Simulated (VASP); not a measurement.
# Mn (P6_3/mmc) in VASP: a series of runs, part 2 of 2

VASP 6.6.1. The steps go on from the part before.

### 3 Relaxation of shape and atoms at fixed volume, PBE (11.35 Å³/atom)

This run uses another cell than the first one, of 11.35 Å³/atom.

INCAR reads:

```
  ALGO = Fast
  EDIFF = 1E-6
  EDIFFG = -0.01
  ENCUT = 600
  GGA = PE
  IBRION = 2
  ISIF = 4
  ISMEAR = 0
  LASPH = T
  LCHARG = F
  LREAL = F
  LWAVE = F
  NELM = 100
  NSW = 50
  PREC = Accurate
  SIGMA = 0.1
```

KPOINTS reads:

```
k-points
0
Gamma
  21 21 10
```

POSCAR reads:

```
Mn
1.0
    2.5299272257      0.0000000000      0.0000000000
   -1.2649636129      2.1909812472      0.0000000000
    0.0000000000      0.0000000000      4.0943281788
Mn
2
Direct
    0.6666666667      0.3333333333      0.7500000000
    0.3333333333      0.6666666667      0.2500000000
```

Potentials or basis: VASP PAW PBE potentials, release 64 (Mn_pv).

On the command line:

```console
cat potpaw_PBE.64/Mn_pv/POTCAR > POTCAR
mpirun -np 1 vasp_std > vasp.out
```

OUTCAR:

```text
EDIFF = 1E-6
   EDIFFG = -0.01
   ENCUT = 600
   GGA = PE
   IBRION = 2
   ISIF = 4
   ISMEAR = 0
   LASPH = T
   LREAL = F
   NELM = 100
   NSW = 50
   PREC = Accurate

 ion  position               nearest neighbor table
   1  0.667  0.333  0.750-   2 2.51   2 2.51   2 2.51   2 2.51   2 2.51   2 2.51
   2  0.333  0.667  0.250-   1 2.51   1 2.51   1 2.51   1 2.51   1 2.51   1 2.51

  LATTYP: Found a hexagonal cell.
 ALAT       =     2.5299272257
 C/A-ratio  =     1.6183580845

  Lattice vectors:

 A1 = (   2.5299272257,   0.0000000000,   0.0000000000)
 A2 = (  -1.2649636129,   2.1909812472,   0.0000000000)
 A3 = (   0.0000000000,   0.0000000000,   4.0943281788)

Analysis of symmetry for initial positions (statically):
=====================================================================
 Subroutine PRICEL returns:
 Original cell was already a primitive cell.

 Routine SETGRP: Setting up the symmetry group for a
 hexagonal supercell.

 Subroutine GETGRP returns: Found 24 space group operations
 (whereof 12 operations were pure point group operations)
 out of a pool of 24 trial point group operations.

The static configuration has the point symmetry D_3d.
 The point group associated with its full space group is D_6h.

Analysis of symmetry for dynamics (positions and initial velocities):
=====================================================================
 Subroutine PRICEL returns:
 Original cell was already a primitive cell.

 Routine SETGRP: Setting up the symmetry group for a
 hexagonal supercell.

 Subroutine GETGRP returns: Found 24 space group operations
 (whereof 12 operations were pure point group operations)
 out of a pool of 24 trial point group operations.

The dynamic configuration has the point symmetry D_3d.
 The point group associated with its full space group is D_6h.

 Subroutine INISYM returns: Found 24 space group operations
 (whereof 12 operations are pure point group operations),
 and found     1 'primitive' translations

----------------------------------------------------------------------------------------

                                     Primitive cell

  volume of cell :      22.6950

  direct lattice vectors                    reciprocal lattice vectors
     2.529927226  0.000000000  0.000000000     0.395268287  0.228208252  0.000000000
    -1.264963613  2.190981247  0.000000000     0.000000000  0.456416503  0.000000000
     0.000000000  0.000000000  4.094328179     0.000000000  0.000000000  0.244240314

  length of vectors
     2.529927226  2.529927226  4.094328179     0.456416503  0.456416503  0.244240314

  position of ions in fractional coordinates (direct lattice)
     0.666666667  0.333333333  0.750000000
     0.333333333  0.666666667  0.250000000

  ion indices of the primitive-cell ions
   primitive index   ion index
                 1           1
                 2           2

----------------------------------------------------------------------------------------

 KPOINTS: k-points

Automatic generation of k-mesh.
 Grid dimensions read from file:
 generate k-points for:   21   21   10

 Generating k-lattice:

  Cartesian coordinates                     Fractional coordinates (reciprocal lattice)
     0.018822299  0.010867060  0.000000000     0.047619048  0.000000000  0.000000000
     0.000000000  0.021734119  0.000000000     0.000000000  0.047619048  0.000000000
     0.000000000  0.000000000  0.024424031     0.000000000  0.000000000  0.100000000

  Length of vectors
     0.021734119  0.021734119  0.024424031

  Shift w.r.t. Gamma in fractional coordinates (k-lattice)
     0.000000000  0.000000000  0.000000000

 Subroutine IBZKPT returns following result:
 ===========================================

 Found    288 irreducible k-points:

 Following reciprocal coordinates:
            Coordinates               Weight
  0.000000  0.000000  0.000000      1.000000
  0.047619  0.000000  0.000000      6.000000
  0.095238 -0.000000  0.000000      6.000000
  0.142857 -0.000000  0.000000      6.000000
  0.190476 -0.000000  0.000000      6.000000
  0.238095 -0.000000  0.000000      6.000000
[... 16 lines left out ...]
  0.142857  0.095238  0.000000     12.000000
  0.190476  0.095238  0.000000     12.000000
 [... further k-points ...]
   k-points           NKPTS =    288   k-points in BZ     NKDIM =    288   number of bands    NBANDS=     17
   number of dos      NEDOS =    301   number of ions     NIONS =      2
   total plane-waves  NPLWV =  14400
   dimension x,y,z NGX =    20 NGY =   20 NGZ =   36
   dimension x,y,z NGXF=    40 NGYF=   40 NGZF=   72
   ions per type =               2
   NGX,Y,Z   is equivalent  to a cutoff of  13.14, 13.14, 14.62 a.u.
   NGXF,Y,Z  is equivalent  to a cutoff of  26.28, 26.28, 29.23 a.u.
 SYSTEM =  unknown system
   PREC   = accura    normal or accurate (medium, high low for compatibility)
   ISTART =      0    job   : 0-new  1-cont  2-samecut
   ICHARG =      2    charge: 1-file 2-atom 10-const
   ISPIN  =      1    spin polarized calculation?
   LNONCOLLINEAR =      F non collinear calculations
   LSORBIT =      F    spin-orbit coupling
   LASPH  =      T    aspherical Exc in radial PAW
   ENCUT  =  600.0 eV  44.10 Ry    6.64 a.u.   5.05  5.05  8.18*2*pi/ulx,y,z
   NELM   =    100;   NELMIN=  2; NELMDL= -5     # of ELM steps
   EDIFF  = 0.1E-05   stopping-criterion for ELM
   LREAL  =      F    real-space projection
   EDIFFG = -.1E-01   stopping-criterion for IOM
   NSW    =     50    number of steps for IOM
   IBRION =      2    ionic relax: 0-MD 1-quasi-New 2-CG
   NFREE  =      1    steps in history (QN), initial steepest desc. (CG)
   ISIF   =      4    stress and relaxation
   ISYM   =      2    0-nonsym 1-usesym 2-fastsym
   POTIM  = 0.5000    time-step for ionic-motion
   TEBEG  =    0.0;   TEEND  =   0.0 temperature during run
   PSTRESS=    0.0 pullay stress
   NELECT =      26.0000    total number of electrons
   NUPDOWN=      -1.0000    fix difference up-down
   EMIN   =  10.00;   EMAX   =-10.00  energy-range for DOS
   EFERMI =   0.00;   METHOD = LEGACY
   ISMEAR =     0;   SIGMA  =   0.10  broadening in eV -4-tet -1-fermi 0-gaus
   EFERMI_NEDOS =   21; number of points for ismear=-14 and -15
   IALGO  =     68    algorithm
   IMIX   =      4    mixing-type and parameters
     AMIX     =   0.40;   BMIX     =  1.00
     AMIX_MAG =   1.60;   BMIX_MAG =  1.00
  volume/ion in A,a.u.               =      11.35        76.58
  Fermi-wavevector in a.u.,A,eV,Ry     =   1.712995  3.237092 39.924294  2.934353
  Thomas-Fermi vector in A             =   2.790821
   LORBIT       =      0    0 simple, 1 ext, 2 COOP (PROOUT), +10 PAW based schemes
   GGA     = PE    functional components
   LHFCALC =     F    Hartree Fock is set to
   AEXX    =    0.0000 exact exchange contribution
   IVDW    =     0    specifies the selected vdW correction
   LEPSILON=     F    determine dielectric tensor
   LRPA    =     F    only Hartree local field effects (RPA)
 conjugate gradient relaxation of ions
 non-spin polarized calculation
 RMM-DIIS sequential band-by-band and
 Gauss-broadening in eV      SIGMA  =   0.10
  energy-cutoff  :      600.00
  volume of cell :       22.69
 maximum number of plane-waves:       780
   NGX = 11   NGY = 11   NGZ = 17

 number of electron      25.9999989 magnetization

 Free energy of the ion-electron system (eV)
  ---------------------------------------------------
  ext. energy  EPLUGINS =         0.00000000
  ---------------------------------------------------
  free energy    TOTEN  =       -17.83362297 eV

  energy without entropy =      -17.81772157  energy(sigma->0) =      -17.82567227

 E-fermi :   9.6144     XC(G=0): -13.6932

 val. band max:        9.6143502975   @ k =   0.3810   0.0476   0.2000
 cond. band min:       9.6182331912   @ k =   0.2857  -0.0000   0.5000
 fundamental gap:      0.0038828936
 Fermi energy:         9.6144302057

 k-point     1 :       0.0000    0.0000    0.0000
  band No.  band energies     occupation
      1     -38.5710      2.00000
      2     -38.0194      2.00000
      3     -38.0194      2.00000
      4     -37.9309      2.00000
      5     -37.9309      2.00000
      6     -37.9239      2.00000
[... 9 lines left out ...]
     16      10.2844      0.00000
     17      11.1055      0.00000
[... 441 lines left out ...]
 k-point    24 :       0.1905    0.0952    0.0000
  band No.  band energies     occupation
      1     -38.4524      2.00000
      2     -38.2400      2.00000
      3     -38.1873      2.00000
      4     -38.0810      2.00000
      5     -37.9848      2.00000
      6     -37.9755      2.00000
[... 9 lines left out ...]
     16      10.4117      0.00000
     17      11.2853      0.00000

 [... further k-points ...]
[... 5 lines left out ...]
  --------------------------------------------------------------------------------------
  -------------------------------------------------------------------------------------
  Total       -2.0609492     -2.0609492     -2.0907305      0.0000000      0.0000000     -0.0000000
  in kB     -145.4951517   -145.4951517   -147.5976028      0.0000000      0.0000000     -0.0000000
  external PRESSURE =    -146.1959687 kB  Pullay stress =       0.0000000 kB

 VOLUME and BASIS-vectors are now :
 -----------------------------------------------------------------------------
  energy-cutoff  :      600.00
  volume of cell :       22.69
      direct lattice vectors                 reciprocal lattice vectors
     2.529927226  0.000000000  0.000000000     0.395268287  0.228208252  0.000000000
    -1.264963613  2.190981247  0.000000000     0.000000000  0.456416503  0.000000000
     0.000000000  0.000000000  4.094328179     0.000000000  0.000000000  0.244240314

 POSITION                                       TOTAL-FORCE (eV/Angst)
 -----------------------------------------------------------------------------------
      1.26496      0.73033      3.07075         0.000000      0.000000      0.000000
     -0.00000      1.46065      1.02358        -0.000000     -0.000000      0.000000
 -----------------------------------------------------------------------------------
    total drift:                               -0.000000      0.000000     -0.000000

  FREE ENERGIE OF THE ION-ELECTRON SYSTEM (eV)
  ---------------------------------------------------
  free  energy   TOTEN  =       -17.8336229655 eV

  energy  without entropy=      -17.8177215689  energy(sigma->0) =      -17.82567227

 reached required accuracy - stopping structural energy minimisation
```

OSZICAR:

```text
N       E                     dE             d eps       ncg     rms          rms(c)
DAV:   1     0.254726325771E+03    0.25473E+03   -0.17801E+04  9816   0.235E+03
DAV:   2    -0.111080701732E+02   -0.26583E+03   -0.26279E+03  9978   0.540E+02
DAV:   3    -0.211971265093E+02   -0.10089E+02   -0.97666E+01 11479   0.119E+02
DAV:   4    -0.213884079736E+02   -0.19128E+00   -0.19030E+00 10883   0.159E+01
DAV:   5    -0.213918718147E+02   -0.34638E-02   -0.34616E-02 11027   0.223E+00    0.178E+01
RMM:   6    -0.177742788759E+02    0.36176E+01   -0.26217E+01  9801   0.593E+01    0.263E+00
RMM:   7    -0.178171907636E+02   -0.42912E-01   -0.19939E+00  9975   0.141E+01    0.103E+00
RMM:   8    -0.178343408392E+02   -0.17150E-01   -0.35910E-01 10215   0.327E+00    0.532E-01
RMM:   9    -0.178331925076E+02    0.11483E-02   -0.54163E-02  9868   0.249E+00    0.222E-01
RMM:  10    -0.178334576937E+02   -0.26519E-03   -0.86149E-03 10698   0.810E-01    0.421E-02
RMM:  11    -0.178336496556E+02   -0.19196E-03   -0.23046E-03 11479   0.398E-01    0.496E-02
RMM:  12    -0.178336206827E+02    0.28973E-04   -0.30581E-04 10012   0.185E-01    0.913E-03
RMM:  13    -0.178336205691E+02    0.11355E-06   -0.66872E-05 10456   0.669E-02    0.602E-03
RMM:  14    -0.178336225196E+02   -0.19505E-05   -0.11114E-05  8021   0.258E-02    0.199E-03
RMM:  15    -0.178336229655E+02   -0.44588E-06   -0.19952E-06  6188   0.101E-02
   1 F= -.17833623E+02 E0= -.17825672E+02  d E =-.178336E+02
```

CONTCAR:

```text
Mn
   1.00000000000000
     2.5299272256999998    0.0000000000000000    0.0000000000000000
    -1.2649636128999999    2.1909812471999999    0.0000000000000000
     0.0000000000000000    0.0000000000000000    4.0943281787999997
  Mn
     2
Direct
     0.6666666667000030    0.3333333332999970    0.7500000000000000
     0.3333333332999970    0.6666666667000030    0.2500000000000000

  0.00000000E+00  0.00000000E+00  0.00000000E+00
  0.00000000E+00  0.00000000E+00  0.00000000E+00
```

Wall time 72 s (1 thread of AMD EPYC 9R45 (Zen 5), shared host); peak memory 0.2 GiB.

Results:

```yaml
Free_energy: -17.8336 eV
Pressure_after_relaxing: -14.6 GPa
Band_gap_on_the_k_mesh: zero (bands 13 and 14 overlap by 1.99 eV)
```

Final structure:
```
Mn
1.0
     2.52993    0.00000    0.00000
    -1.26496    2.19098    0.00000
     0.00000    0.00000    4.09433
Mn
2
Direct
  0.66667 0.33333 0.75000
  0.33333 0.66667 0.25000
```

Caveat: the run has no spin polarisation. Spin polarisation is off, so any magnetic state and its effect on volume and gap are missing.
